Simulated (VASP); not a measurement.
# TaN (Fm-3m) in VASP: further runs, part 2 of 2

VASP 6.6.1. The steps go on from the part before.

## 3. Relaxation of cell and atoms, LDA

Contents of INCAR:

```
SYSTEM = TaN
  ALGO = Normal
  EDIFF = 1E-7
  EDIFFG = -0.002
  ENCUT = 600
  GGA = CA
  GGA_COMPAT = .False.
  IBRION = 2
  ISIF = 3
  ISMEAR = 0
  LASPH = .True.
  LCHARG = .False.
  LREAL = .False.
  LWAVE = .False.
  NELM = 120
  NELMIN = 4
  NSW = 100
  PREC = Accurate
  SIGMA = 0.1
```

Contents of KPOINTS:

```
k-points
0
Gamma
  16 16 16
  0 0 0
```

Contents of POSCAR:

```
TaN
1.0
    0.0000000000      2.1747615136      2.1747615136
    2.1747615136      0.0000000000      2.1747615136
    2.1747615136      2.1747615136      0.0000000000
Ta N
1 1
Direct
    0.0000000000      0.0000000000      0.0000000000
    0.5000000000      0.5000000000      0.5000000000
```

Potentials or basis: VASP PAW LDA potentials, release 64 (Ta_pv, N).

Started as:

```bash
$ cat potpaw_LDA.64/Ta_pv/POTCAR potpaw_LDA.64/N/POTCAR > POTCAR
$ mpirun -np 1 vasp_std > vasp.out
```

OUTCAR:

```text
SYSTEM = TaN
   EDIFF = 1E-7
   EDIFFG = -0.002
   ENCUT = 600
   GGA = CA
   IBRION = 2
   ISIF = 3
   ISMEAR = 0
   LASPH = .True.
   LREAL = .False.
   NELM = 120
   NELMIN = 4
   NSW = 100
   PREC = Accurate

 ion  position               nearest neighbor table
   1  0.000  0.000  0.000-   2 2.17   2 2.17   2 2.17   2 2.17   2 2.17   2 2.17
   2  0.500  0.500  0.500-   1 2.17   1 2.17   1 2.17   1 2.17   1 2.17   1 2.17

  LATTYP: Found a face centered cubic cell.
 ALAT       =     4.3495230272

  Lattice vectors:

 A1 = (   0.0000000000,   2.1747615136,   2.1747615136)
 A2 = (   2.1747615136,   0.0000000000,   2.1747615136)
 A3 = (   2.1747615136,   2.1747615136,   0.0000000000)

Analysis of symmetry for initial positions (statically):
=====================================================================
 Subroutine PRICEL returns:
 Original cell was already a primitive cell.

 Routine SETGRP: Setting up the symmetry group for a
 face centered cubic supercell.

 Subroutine GETGRP returns: Found 48 space group operations
 (whereof 48 operations were pure point group operations)
 out of a pool of 48 trial point group operations.

The static configuration has the point symmetry O_h .

Analysis of symmetry for dynamics (positions and initial velocities):
=====================================================================
 Subroutine PRICEL returns:
 Original cell was already a primitive cell.

 Routine SETGRP: Setting up the symmetry group for a
 face centered cubic supercell.

 Subroutine GETGRP returns: Found 48 space group operations
 (whereof 48 operations were pure point group operations)
 out of a pool of 48 trial point group operations.

The dynamic configuration has the point symmetry O_h .

 Subroutine INISYM returns: Found 48 space group operations
 (whereof 48 operations are pure point group operations),
 and found     1 'primitive' translations

----------------------------------------------------------------------------------------

                                     Primitive cell

  volume of cell :      20.5715

  direct lattice vectors                    reciprocal lattice vectors
     0.000000000  2.174761514  2.174761514    -0.229910267  0.229910267  0.229910267
     2.174761514  0.000000000  2.174761514     0.229910267 -0.229910267  0.229910267
     2.174761514  2.174761514  0.000000000     0.229910267  0.229910267 -0.229910267

  length of vectors
     3.075577227  3.075577227  3.075577227     0.398216263  0.398216263  0.398216263

  position of ions in fractional coordinates (direct lattice)
     0.000000000  0.000000000  0.000000000
     0.500000000  0.500000000  0.500000000

  ion indices of the primitive-cell ions
   primitive index   ion index
                 1           1
                 2           2

----------------------------------------------------------------------------------------

 KPOINTS: k-points

Automatic generation of k-mesh.
 Grid dimensions read from file:
 generate k-points for:   16   16   16

 Generating k-lattice:

  Cartesian coordinates                     Fractional coordinates (reciprocal lattice)
    -0.014369392  0.014369392  0.014369392     0.062500000  0.000000000  0.000000000
[... 53 lines left out ...]
   ISPIN  =      1    spin polarized calculation?
   LNONCOLLINEAR =      F non collinear calculations
   LSORBIT =      F    spin-orbit coupling
   LASPH  =      T    aspherical Exc in radial PAW
   ENCUT  =  600.0 eV  44.10 Ry    6.64 a.u.   6.14  6.14  6.14*2*pi/ulx,y,z
   NELM   =    120;   NELMIN=  4; NELMDL= -5     # of ELM steps
   EDIFF  = 0.1E-06   stopping-criterion for ELM
   LREAL  =      F    real-space projection
   EDIFFG = -.2E-02   stopping-criterion for IOM
   NSW    =    100    number of steps for IOM
   IBRION =      2    ionic relax: 0-MD 1-quasi-New 2-CG
   NFREE  =      1    steps in history (QN), initial steepest desc. (CG)
   ISIF   =      3    stress and relaxation
   ISYM   =      2    0-nonsym 1-usesym 2-fastsym
   POTIM  = 0.5000    time-step for ionic-motion
   TEBEG  =    0.0;   TEEND  =   0.0 temperature during run
   PSTRESS=    0.0 pullay stress
   NELECT =      16.0000    total number of electrons
   NUPDOWN=      -1.0000    fix difference up-down
   EMIN   =  10.00;   EMAX   =-10.00  energy-range for DOS
   EFERMI =   0.00;   METHOD = LEGACY
   ISMEAR =     0;   SIGMA  =   0.10  broadening in eV -4-tet -1-fermi 0-gaus
   EFERMI_NEDOS =   21; number of points for ismear=-14 and -15
   IALGO  =     38    algorithm
   IMIX   =      4    mixing-type and parameters
     AMIX     =   0.40;   BMIX     =  1.00
     AMIX_MAG =   1.60;   BMIX_MAG =  1.00
  volume/ion in A,a.u.               =      10.29        69.41
  Fermi-wavevector in a.u.,A,eV,Ry     =   1.505543  2.845064 30.839781  2.266660
  Thomas-Fermi vector in A             =   2.616378
   LORBIT       =      0    0 simple, 1 ext, 2 COOP (PROOUT), +10 PAW based schemes
   GGA     = CA    functional components
   LHFCALC =     F    Hartree Fock is set to
   AEXX    =    0.0000 exact exchange contribution
   IVDW    =     0    specifies the selected vdW correction
   LEPSILON=     F    determine dielectric tensor
   LRPA    =     F    only Hartree local field effects (RPA)
 conjugate gradient relaxation of ions
 non-spin polarized calculation
 Gauss-broadening in eV      SIGMA  =   0.10
  energy-cutoff  :      600.00
  volume of cell :       20.57
 maximum number of plane-waves:       701
 NGX is ok and might be reduce to    28

--------------------------------------- Ionic step        1  -------------------------------------------

 number of electron      16.0000001 magnetization

 Free energy of the ion-electron system (eV)
  ---------------------------------------------------
  ext. energy  EPLUGINS =         0.00000000
  ---------------------------------------------------
  free energy    TOTEN  =       -24.14838547 eV

  energy without entropy =      -24.14287065  energy(sigma->0) =      -24.14562806

------------------------ aborting loop because EDIFF is reached ----------------------------------------

  FORCE on cell =-STRESS in cart. coord.  units (eV):
  Direction    XX          YY          ZZ          XY          YZ          ZX
  --------------------------------------------------------------------------------------
  -------------------------------------------------------------------------------------
  Total        0.2222343      0.2222343      0.2222343     -0.0000000      0.0000000     -0.0000000
  in kB       17.3083938     17.3083938     17.3083938     -0.0000000      0.0000000     -0.0000000
  external PRESSURE =      17.3083938 kB  Pullay stress =       0.0000000 kB
[... 59 lines left out ...]
--------------------------------------- Ionic step        3  -------------------------------------------

 number of electron      16.0000001 magnetization

 Free energy of the ion-electron system (eV)
  ---------------------------------------------------
  ext. energy  EPLUGINS =         0.00000000
  ---------------------------------------------------
  free energy    TOTEN  =       -24.14889493 eV

  energy without entropy =      -24.14335409  energy(sigma->0) =      -24.14612451

 E-fermi :   9.7196     XC(G=0): -13.8166

 val. band max:        9.7079352498   @ k =  -0.3125   0.3750   0.1875
 cond. band min:       9.7263967314   @ k =  -0.3125   0.3125   0.1250
 fundamental gap:      0.0184614817
 Fermi energy:         9.7196234086

 k-point     1 :       0.0000    0.0000    0.0000
  band No.  band energies     occupation
      1     -25.7766      2.00000
      2     -25.7766      2.00000
      3     -25.7766      2.00000
      4      -9.1135      2.00000
      5       5.8789      2.00000
      6       5.8789      2.00000
      7       5.8789      2.00000
      8       7.5158      2.00000
      9       7.5158      2.00000
     10       7.5158      2.00000
     11       9.7323      0.85781
     12       9.7323      0.85780
[... 331 lines left out ...]
 k-point    24 :      -0.0625    0.0625    0.0000
  band No.  band energies     occupation
      1     -25.8725      2.00000
      2     -25.8018      2.00000
      3     -25.7788      2.00000
      4      -8.8452      2.00000
      5       4.6444      2.00000
      6       4.9340      2.00000
      7       5.2982      2.00000
      8       7.6963      2.00000
      9       7.9438      2.00000
     10       8.2554      2.00000
     11      10.2054      0.00000
     12      11.0836      0.00000

 [... further k-points ...]

------------------------ aborting loop because EDIFF is reached ----------------------------------------

  FORCE on cell =-STRESS in cart. coord.  units (eV):
  Direction    XX          YY          ZZ          XY          YZ          ZX
  --------------------------------------------------------------------------------------
  -------------------------------------------------------------------------------------
  Total       -0.0004770     -0.0004770     -0.0004770     -0.0000000      0.0000000      0.0000000
  in kB       -0.0369832     -0.0369832     -0.0369832     -0.0000000      0.0000000      0.0000000
  external PRESSURE =      -0.0369832 kB  Pullay stress =       0.0000000 kB
[... 17 lines left out ...]
  FREE ENERGIE OF THE ION-ELECTRON SYSTEM (eV)
  ---------------------------------------------------
  free  energy   TOTEN  =       -24.1488949296 eV

  energy  without entropy=      -24.1433540897  energy(sigma->0) =      -24.14612451

 reached required accuracy - stopping structural energy minimisation
```

Wall time 97 s (1 thread of Intel Xeon (Emerald Rapids), shared host); peak memory 0.19 GiB.

What came out:

- Free energy: -24.1489 eV
- Relaxed volume: 10.33 Å³/atom
- Relaxed cell: a = 3.080 Å, b = 3.080 Å, c = 3.080 Å, α = 60.00°, β = 60.00°, γ = 60.00°
- Space group after relaxing (to 0.1 Å): Fm-3m (No. 225)
- Energy gained by relaxing: 0.3 meV/atom
- Ionic steps: 3
- Pressure after relaxing: 0.0 GPa
- Band gap on the k mesh: zero (bands 8 and 9 overlap by 4.18 eV)

Step by step:
```tsv
step	energy change (eV)	largest force (eV/Å)	pressure (GPa)	volume (Å³)
1	0.0000	0.0000	1.73	20.57
2	0.0026	0.0000	-4.20	20.90
3	-0.0005	0.0000	0.00	20.67
```

Final structure:
```yaml
crystal:
  lattice:
    - [0.00000, 2.17811, 2.17811]
    - [2.17811, 0.00000, 2.17811]
    - [2.17811, 2.17811, 0.00000]
  atoms:
    - { symbol: Ta, position: [0.00000, 0.00000, 0.00000] }
    - { symbol: N, position: [0.50000, 0.50000, 0.50000] }
```

Caveat: the highest band is partly filled, so the run has too few bands; spin-orbit coupling is left out, which moves the levels of the heavy elements.

## 4. Single point, LDA

Contents of INCAR:

```
  ALGO = Normal
  EDIFF = 1E-6
  ENCUT = 600
  GGA = CA
  GGA_COMPAT = F
  ISIF = 2
  ISMEAR = 0
  LASPH = T
  LCHARG = F
  LREAL = F
  LWAVE = F
  NBANDS = 15
  NELM = 120
  PREC = Accurate
  SIGMA = 0.1
```

Contents of KPOINTS:

```
k-points
0
Gamma
  8 8 8
```

POSCAR is that of step 3.

Started as:

```bash
$ cat potpaw_LDA.64/Ta_pv/POTCAR potpaw_LDA.64/N/POTCAR > POTCAR
$ mpirun -np 1 vasp_std > vasp.out
```

Run time: 15 s. Hardware: 1 thread of Intel Xeon 8481C, shared host; peak memory 0.15 GiB.

Results (log left out):

- Free energy: -24.1257 eV
- Pressure: 1.9 GPa
- Band gap on the k mesh: zero (bands 8 and 9 overlap by 4.21 eV)

Levels at points of the mesh, in eV from the Fermi level:
```tsv
k point	band 5	band 6	band 7	band 8	band 9	band 10	band 11	band 12
(0.00, 0.00, 0.00)	-3.91	-3.91	-3.91	-2.27	-2.27	-2.27	-0.04	-0.04
(0.50, 0.00, 0.00)	-10.65	-7.86	-7.86	1.94	1.94	2.06	4.01	7.82
(0.50, 0.50, 0.00)	-6.65	-5.75	-4.69	-4.69	2.12	3.68	3.68	4.94
```

Caveat: spin-orbit coupling is left out, which moves the levels of the heavy elements.

## 5. Overview

| task | cell | k mesh | gap on the mesh (eV) | pressure (GPa) |
| --- | --- | --- | --- | --- |
| single point | a = 3.074 Å, angles 60.0°, 2 atoms | 16 × 16 × 16 | none | 2.2 |
| relaxation of cell and atoms | relaxed from a = 3.076 Å, angles 60.0°, 2 atoms | 16 × 16 × 16 | none | 0.0 |
| single point | a = 3.076 Å, angles 60.0°, 2 atoms | 8 × 8 × 8 | none | 1.9 |

Alike in all rows: level LDA; potentials or basis VASP PAW LDA potentials, release 64 (Ta_pv, N); no spin polarisation; cutoff (eV) 600; smearing gaussian 0.1 eV.

Caveats: spin-orbit coupling is left out, which moves the levels of the heavy elements; the highest band is partly filled, so the run has too few bands (at least some runs).

Total energies depend on the potentials used, so only differences within one code and one set of settings carry meaning.

The gap in the log of VASP goes by the Fermi energy; the results here count the filled bands.